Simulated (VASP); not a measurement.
Crystal: Sc.

```
Sc
1.0
     2.96846    0.00000    0.00000
     0.00000    2.96846    0.00000
     0.00000    0.00000    2.96846
Sc
1
Direct
  0.00000 0.00000 0.00000
```

This isn't the form of Sc at room conditions, which is hcp.

Base run:

* Program: VASP 6.6.1
* Functional: PBE
* Potentials or basis: VASP PAW PBE potentials, release 64 (Sc_sv)
* Cutoff: 500 eV
* k mesh: 12 × 12 × 12
* Occupations: fermi-dirac, width 0.01 eV
* Spin: no spin polarisation

Its results: band gap on the k mesh zero (an odd number of electrons rules out a gap without spin polarisation); pressure -0.1 GPa.

Problem. The run is repeated on the same cell with these changes: occupations from fermi-dirac, width 0.01 eV to fermi-dirac, width 0.15 eV. What comes out?

Solution. Band gap on the k mesh zero (an odd number of electrons rules out a gap without spin polarisation); pressure 0.3 GPa.

Cost: of two timed runs behind this (PBE single point), the shorter needed 11 s of wall time and the longer 14 s, on one MPI rank of Intel Xeon Platinum 8488C (Sapphire Rapids). Launch command: `mpirun -np 1 vasp_std > vasp.out`. The hosts were shared, so the times are rough.
